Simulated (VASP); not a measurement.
Input of a VASP 6.6.1 run:

The input INCAR:

```
SYSTEM = CO2
PREC = Accurate
ENCUT = 1340
EDIFF = 1E-6
ISMEAR = 0
SIGMA = 0.01
LREAL = .FALSE.
LASPH = .TRUE.
NELM = 120
ALGO = Normal
ISIF = 2
LWAVE = .FALSE.
LCHARG = .FALSE.
GGA = PE
IVDW = 12
NBANDS = 25
GGA_COMPAT = .FALSE.
```

Contents of KPOINTS:

```
regular mesh
0
G
  8 8 8
  0 0 0
```

Contents of POSCAR:

```
CO2
1.0
   -1.8454693674      1.8454693674      2.9602255476
    1.8454693674     -1.8454693674      2.9602255476
    1.8454693674      1.8454693674     -2.9602255476
C O
2 4
Direct
    0.0000000000      0.0000000000      0.0000000000
    0.7500000000      0.2500000000      0.5000000000
    0.3750000000      0.3152782137      0.4402782137
    0.6847217863      0.1250000000      1.0597217863
    0.8750000000      0.9347217863      0.5597217863
    0.0652782137      0.6250000000     -0.0597217863
```

Potentials or basis: VASP PAW PBE potentials, release 64 (C_h, O_h).

Launch:

```console
$ cat potpaw_PBE.64/C_h/POTCAR potpaw_PBE.64/O_h/POTCAR > POTCAR
$ mpirun -np 1 vasp_std > vasp.out
```

Task: Predict the pressure.

Result: 24.7 GPa.

Task: Predict the band gap on the k mesh.

Result: 7.70 eV (least direct gap 7.96 eV).

Task: Estimate the dispersion energy per atom.

Result: -0.118 eV.

Forces on the atoms (eV/Å):
```
C    0.000  0.000  0.000
C    0.000  0.000  0.000
O    0.009  0.000  0.000
O    0.000 -0.009  0.000
O   -0.009  0.000  0.000
O    0.000  0.009  0.000
```

Caveat: the cell stands under pressure. A k mesh can miss the band edges.

The PBE+D3(BJ) single point behind this (6 atoms in its input) needed 6.2 min of wall time on one MPI rank of Intel Xeon Platinum 8375C (Ice Lake). The host was shared with other jobs.
